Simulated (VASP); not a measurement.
# Te (P6/mmm) in VASP: notebook

Runs on Te. Level: LDA. Tasks: single point.

All numbers are computed with VASP 6.6.1; they aren't measurements. Logs are shortened: lines on timing, memory, paths and dates and some standing lists are left out, and cuts for length are marked.

## 1. The cell of the first run

It takes space group P6/mmm (No. 191, hexagonal). The conventional cell has a = 5.392 Å, b = 5.392 Å, c = 3.224 Å, α = 90.00°, β = 90.00°, γ = 120.00°. Within 4.2 Å of Te (site symmetry 6/mmm) lie 14 Te at 3.22 to 3.51 Å. Within 4.1 Å of Te (site symmetry -6m2) lie 11 Te at 3.11 to 3.51 Å.

This isn't the form of Te at room conditions, which is trigonal, of chains.

## 2. Single point, LDA

INCAR

```
PREC     = Accurate       # precision mode
ENCUT    = 520            # plane-wave cutoff, eV
EDIFF    = 1E-7           # SCF threshold, eV
ISMEAR   = -1             # smearing method
SIGMA    = 0.1            # smearing width, eV
LREAL    = F              # projectors in reciprocal space
LASPH    = T              # aspherical terms in the spheres
NELM     = 80             # most SCF steps
ALGO     = Normal         # electronic algorithm
ISIF     = 2              # what is computed and relaxed
LWAVE    = F              # write WAVECAR
LCHARG   = T              # write CHGCAR
GGA      = CA             # functional
LELF     = T              # ELF
LVHAR    = T            
NBANDS   = 16             # bands
```

KPOINTS

```
Automatic mesh
0
Gamma
  7 7 9
```

POSCAR

```
Te
1.0
    5.3924203238      0.0000000000      0.0000000000
   -2.6962101619      4.6699729883      0.0000000000
    0.0000000000      0.0000000000      3.2239098105
Te
3
Direct
    1.0000000000      0.0000000000      0.0000000000
    0.3333333333      0.6666666667      0.5000000000
    0.6666666667      0.3333333333      0.5000000000
```

Potentials or basis: VASP PAW LDA potentials, release 64 (Te).

The run is started by

```bash
$ cat potpaw_LDA.64/Te/POTCAR > POTCAR
$ mpirun -np 1 vasp_std > vasp.out
```

OUTCAR:

```text
PREC = Accurate
   ENCUT = 520
   EDIFF = 1E-7
   ISMEAR = -1
   LREAL = F
   LASPH = T
   NELM = 80
   ISIF = 2
   GGA = CA

 ion  position               nearest neighbor table
   1  0.000  0.000  0.000-   2 3.51   3 3.51   2 3.51   3 3.51   3 3.51   3 3.51   2 3.51   2 3.51
                             3 3.51   3 3.51   2 3.51   2 3.51
   2  0.333  0.667  0.500-   3 3.11   3 3.11   3 3.11   1 3.51   1 3.51   1 3.51   1 3.51   1 3.51
                             1 3.51
   3  0.667  0.333  0.500-   2 3.11   2 3.11   2 3.11   1 3.51   1 3.51   1 3.51   1 3.51   1 3.51
                             1 3.51

  LATTYP: Found a hexagonal cell.
 ALAT       =     5.3924203238
 C/A-ratio  =     0.5978595170

  Lattice vectors:

 A1 = (   5.3924203238,   0.0000000000,   0.0000000000)
 A2 = (  -2.6962101619,   4.6699729883,   0.0000000000)
 A3 = (   0.0000000000,   0.0000000000,   3.2239098105)

Analysis of symmetry for initial positions (statically):
=====================================================================
 Subroutine PRICEL returns:
 Original cell was already a primitive cell.

 Routine SETGRP: Setting up the symmetry group for a
 hexagonal supercell.

 Subroutine GETGRP returns: Found 24 space group operations
 (whereof 24 operations were pure point group operations)
 out of a pool of 24 trial point group operations.

The static configuration has the point symmetry D_6h.

Analysis of symmetry for dynamics (positions and initial velocities):
=====================================================================
 Subroutine PRICEL returns:
 Original cell was already a primitive cell.

 Routine SETGRP: Setting up the symmetry group for a
 hexagonal supercell.

 Subroutine GETGRP returns: Found 24 space group operations
 (whereof 24 operations were pure point group operations)
 out of a pool of 24 trial point group operations.

The dynamic configuration has the point symmetry D_6h.

 Subroutine INISYM returns: Found 24 space group operations
 (whereof 24 operations are pure point group operations),
 and found     1 'primitive' translations

----------------------------------------------------------------------------------------

                                     Primitive cell

  volume of cell :      81.1860

  direct lattice vectors                    reciprocal lattice vectors
     5.392420324  0.000000000  0.000000000     0.185445485  0.107067000  0.000000000
    -2.696210162  4.669972988  0.000000000     0.000000000  0.214134001  0.000000000
     0.000000000  0.000000000  3.223909810     0.000000000  0.000000000  0.310182374

  length of vectors
     5.392420324  5.392420324  3.223909810     0.214134001  0.214134001  0.310182374

  position of ions in fractional coordinates (direct lattice)
     0.000000000  0.000000000  0.000000000
     0.333333333  0.666666667  0.500000000
     0.666666667  0.333333333  0.500000000

  ion indices of the primitive-cell ions
   primitive index   ion index
                 1           1
                 2           2
                 3           3

----------------------------------------------------------------------------------------

 KPOINTS: Automatic mesh

Automatic generation of k-mesh.
 Grid dimensions read from file:
 generate k-points for:    7    7    9

 Generating k-lattice:

  Cartesian coordinates                     Fractional coordinates (reciprocal lattice)
     0.026492212  0.015295286  0.000000000     0.142857143  0.000000000  0.000000000
     0.000000000  0.030590572  0.000000000     0.000000000  0.142857143  0.000000000
     0.000000000  0.000000000  0.034464708     0.000000000  0.000000000  0.111111111

  Length of vectors
     0.030590572  0.030590572  0.034464708

  Shift w.r.t. Gamma in fractional coordinates (k-lattice)
     0.000000000  0.000000000  0.000000000

 Subroutine IBZKPT returns following result:
 ===========================================

 Found     40 irreducible k-points:

 Following reciprocal coordinates:
            Coordinates               Weight
  0.000000  0.000000  0.000000      1.000000
  0.142857  0.000000  0.000000      6.000000
  0.285714  0.000000  0.000000      6.000000
  0.428571  0.000000  0.000000      6.000000
  0.142857  0.142857  0.000000      6.000000
  0.285714  0.142857  0.000000     12.000000
[... 16 lines left out ...]
  0.428571  0.142857  0.222222     12.000000
  0.285714  0.285714  0.222222     12.000000
 [... further k-points ...]
   k-points           NKPTS =     40   k-points in BZ     NKDIM =     40   number of bands    NBANDS=     16
   number of dos      NEDOS =    301   number of ions     NIONS =      3
   total plane-waves  NPLWV =  38400
   dimension x,y,z NGX =    40 NGY =   40 NGZ =   24
   dimension x,y,z NGXF=    80 NGYF=   80 NGZF=   48
   ions per type =               3
   NGX,Y,Z   is equivalent  to a cutoff of  12.33, 12.33, 12.38 a.u.
   NGXF,Y,Z  is equivalent  to a cutoff of  24.66, 24.66, 24.75 a.u.
 SYSTEM =  unknown system
   PREC   = accura    normal or accurate (medium, high low for compatibility)
   ISTART =      0    job   : 0-new  1-cont  2-samecut
   ICHARG =      2    charge: 1-file 2-atom 10-const
   ISPIN  =      1    spin polarized calculation?
   LNONCOLLINEAR =      F non collinear calculations
   LSORBIT =      F    spin-orbit coupling
   LASPH  =      T    aspherical Exc in radial PAW
   ENCUT  =  520.0 eV  38.22 Ry    6.18 a.u.  10.03 10.03  5.99*2*pi/ulx,y,z
   NELM   =     80;   NELMIN=  2; NELMDL= -5     # of ELM steps
   EDIFF  = 0.1E-06   stopping-criterion for ELM
   LREAL  =      F    real-space projection
   EDIFFG = 0.1E-05   stopping-criterion for IOM
   NSW    =      0    number of steps for IOM
   IBRION =     -1    ionic relax: 0-MD 1-quasi-New 2-CG
   NFREE  =      0    steps in history (QN), initial steepest desc. (CG)
   ISIF   =      2    stress and relaxation
   ISYM   =      2    0-nonsym 1-usesym 2-fastsym
   POTIM  = 0.5000    time-step for ionic-motion
   TEBEG  =    0.0;   TEEND  =   0.0 temperature during run
   PSTRESS=    0.0 pullay stress
   NELECT =      18.0000    total number of electrons
   NUPDOWN=      -1.0000    fix difference up-down
   EMIN   =  10.00;   EMAX   =-10.00  energy-range for DOS
   EFERMI =   0.00;   METHOD = LEGACY
   ISMEAR =    -1;   SIGMA  =   0.10  broadening in eV -4-tet -1-fermi 0-gaus
   EFERMI_NEDOS =   21; number of points for ismear=-14 and -15
   IALGO  =     38    algorithm
   IMIX   =      4    mixing-type and parameters
     AMIX     =   0.40;   BMIX     =  1.00
     AMIX_MAG =   1.60;   BMIX_MAG =  1.00
  volume/ion in A,a.u.               =      27.06       182.62
  Fermi-wavevector in a.u.,A,eV,Ry     =   0.990844  1.872424 13.357820  0.981772
  Thomas-Fermi vector in A             =   2.122543
   LORBIT       =      0    0 simple, 1 ext, 2 COOP (PROOUT), +10 PAW based schemes
   GGA     = CA    functional components
   LHFCALC =     F    Hartree Fock is set to
   AEXX    =    0.0000 exact exchange contribution
   IVDW    =     0    specifies the selected vdW correction
   LEPSILON=     F    determine dielectric tensor
   LRPA    =     F    only Hartree local field effects (RPA)
 non-spin polarized calculation
  energy-cutoff  :      520.00
  volume of cell :       81.19
 maximum number of plane-waves:      2206
   NGX = 21   NGY = 21   NGZ = 11

 number of electron      18.0000001 magnetization

 Free energy of the ion-electron system (eV)
  ---------------------------------------------------
  ext. energy  EPLUGINS =         0.00000000
  ---------------------------------------------------
  free energy    TOTEN  =       -10.65819474 eV

  energy without entropy =      -10.58527899  energy(sigma->0) =      -10.62173687

 E-fermi :   8.5302     XC(G=0): -10.4434

 val. band max:        8.5164951751   @ k =   0.4286   0.0000   0.3333
 cond. band min:       8.5633012093   @ k =   0.0000   0.0000   0.2222
 fundamental gap:      0.0468060343
 Fermi energy:         8.5302238073

 k-point     1 :       0.0000    0.0000    0.0000
  band No.  band energies     occupation
      1      -5.9108      2.00000
      2      -2.0878      2.00000
      3      -2.0254      2.00000
      4       3.5606      2.00000
      5       3.5606      2.00000
      6       4.0297      2.00000
[... 8 lines left out ...]
     15      18.2844      0.00000
     16      18.2844      0.00000

 k-point     2 :       0.1429    0.0000    0.0000
  band No.  band energies     occupation
      1      -5.7826      2.00000
      2      -2.3195      2.00000
      3      -2.2156      2.00000
      4       2.9382      2.00000
      5       3.3390      2.00000
      6       4.8987      2.00000
[... 8 lines left out ...]
     15      17.6737      0.00000
     16      17.9840      0.00000

 k-point     3 :       0.2857    0.0000    0.0000
  band No.  band energies     occupation
      1      -5.4032      2.00000
      2      -3.0604      2.00000
      3      -2.4682      2.00000
      4       2.3898      2.00000
      5       3.9285      2.00000
      6       6.1726      2.00000
[... 8 lines left out ...]
     15      16.8449      0.00000
     16      17.3137      0.00000

 k-point     4 :       0.4286    0.0000    0.0000
  band No.  band energies     occupation
      1      -4.7985      2.00000
      2      -3.9468      2.00000
      3      -2.6277      2.00000
      4       2.1097      2.00000
      5       5.1890      2.00000
      6       6.9289      2.00000
[... 8 lines left out ...]
     15      15.6917      0.00000
     16      16.5007      0.00000
[... 324 lines left out ...]
 k-point    22 :       0.2857    0.1429    0.2222
  band No.  band energies     occupation
      1      -4.4307      2.00000
      2      -2.8882      2.00000
      3      -2.3637      2.00000
      4       3.2351      2.00000
      5       4.3968      2.00000
      6       5.8870      2.00000
[... 8 lines left out ...]
     15      16.2517      0.00000
     16      16.7635      0.00000

 k-point    23 :       0.4286    0.1429    0.2222
  band No.  band energies     occupation
      1      -3.8725      2.00000
      2      -3.5731      2.00000
      3      -2.4468      2.00000
      4       3.1427      2.00000
      5       5.2825      2.00000
      6       5.5818      2.00000
[... 8 lines left out ...]
     15      16.0979      0.00000
     16      16.4245      0.00000

 k-point    24 :       0.2857    0.2857    0.2222
  band No.  band energies     occupation
      1      -3.8708      2.00000
      2      -3.2046      2.00000
      3      -2.9398      2.00000
      4       3.8759      2.00000
      5       4.6681      2.00000
      6       5.6854      2.00000
[... 8 lines left out ...]
     15      15.4227      0.00000
     16      15.6412      0.00000

 [... further k-points ...]

------------------------ aborting loop because EDIFF is reached ----------------------------------------

  FORCE on cell =-STRESS in cart. coord.  units (eV):
  Direction    XX          YY          ZZ          XY          YZ          ZX
  --------------------------------------------------------------------------------------
  -------------------------------------------------------------------------------------
  Total        0.0171123      0.0171123      0.0280588      0.0000000     -0.0000000      0.0000000
  in kB        0.3377044      0.3377044      0.5537311      0.0000000     -0.0000000      0.0000000
  external PRESSURE =       0.4097133 kB  Pullay stress =       0.0000000 kB

 VOLUME and BASIS-vectors are now :
 -----------------------------------------------------------------------------
  energy-cutoff  :      520.00
  volume of cell :       81.19
      direct lattice vectors                 reciprocal lattice vectors
     5.392420324  0.000000000  0.000000000     0.185445485  0.107067000  0.000000000
    -2.696210162  4.669972988  0.000000000     0.000000000  0.214134001  0.000000000
     0.000000000  0.000000000  3.223909810     0.000000000  0.000000000  0.310182374

 POSITION                                       TOTAL-FORCE (eV/Angst)
 -----------------------------------------------------------------------------------
      0.00000      0.00000      0.00000        -0.000000      0.000000      0.000000
     -0.00000      3.11332      1.61195        -0.000000      0.000000     -0.000000
      2.69621      1.55666      1.61195         0.000000     -0.000000      0.000000
 -----------------------------------------------------------------------------------
    total drift:                                0.000000     -0.000000      0.000000

  FREE ENERGIE OF THE ION-ELECTRON SYSTEM (eV)
  ---------------------------------------------------
  free  energy   TOTEN  =       -10.6581947438 eV

  energy  without entropy=      -10.5852789912  energy(sigma->0) =      -10.62173687
```

Wall time 16 s (1 thread of Intel Xeon 6975P-C (Granite Rapids), shared host); peak memory 0.18 GiB.

What came out:

```yaml
Free_energy: -10.6582 eV
Pressure: 0.0 GPa
Band_gap_on_the_k_mesh: zero (bands 9 and 10 overlap by 5.02 eV)
```

Caveat: spin-orbit coupling is left out, which moves the levels of the heavy elements.

## 3. Single point, LDA (23.81 Å³/atom)

This run uses another cell than the first one, of 23.81 Å³/atom.

INCAR

```
PREC = Accurate
ENCUT = 520
EDIFF = 1E-6
ISMEAR = -1
SIGMA = 0.1
LREAL = F
LASPH = T
NELM = 100
ALGO = Normal
ISIF = 2
LWAVE = F
LCHARG = F
NBANDS = 16
```

KPOINTS

```
Automatic mesh
0
Gamma
  8 8 11
```

POSCAR

```
Te
1.0
    5.1674699634      0.0000000000      0.0000000000
   -2.5837349817      4.4751602616      0.0000000000
    0.0000000000      0.0000000000      3.0894210967
Te
3
Direct
    1.0000000000      0.0000000000      0.0000000000
    0.3333333333      0.6666666667      0.5000000000
    0.6666666667      0.3333333333      0.5000000000
```

Potentials or basis: VASP PAW LDA potentials, release 64 (Te).

The run is started by

```bash
$ cat potpaw_LDA.64/Te/POTCAR > POTCAR
$ mpirun -np 1 vasp_std > vasp.out
```

Run time: 18 s. Hardware: 1 thread of Intel Xeon 6975P-C (Granite Rapids), shared host; peak memory 0.18 GiB.

It converged, with:

```yaml
Free_energy: -10.3390 eV
Pressure: 11.4 GPa
Band_gap_on_the_k_mesh: zero (bands 9 and 10 overlap by 6.43 eV)
```

Stress tensor (GPa, compression positive):
```
12.69  0.00  0.00
 0.00 12.69  0.00
 0.00  0.00  8.83
```

Levels at points of the mesh, in eV from the Fermi level:
```tsv
k point	band 6	band 7	band 8	band 9	band 10	band 11	band 12	band 13
(0.00, 0.00, 0.00)	-5.31	-5.31	0.06	3.82	3.82	4.07	4.27	4.74
(0.50, 0.00, 0.00)	-2.44	-0.47	-0.12	0.54	1.69	1.85	3.49	5.60
```

Caveat: the cell stands under pressure; spin-orbit coupling is left out, which moves the levels of the heavy elements.

(Part 1 of 2 ends here.)

The gap in the log of VASP goes by the Fermi energy; the results here count the filled bands.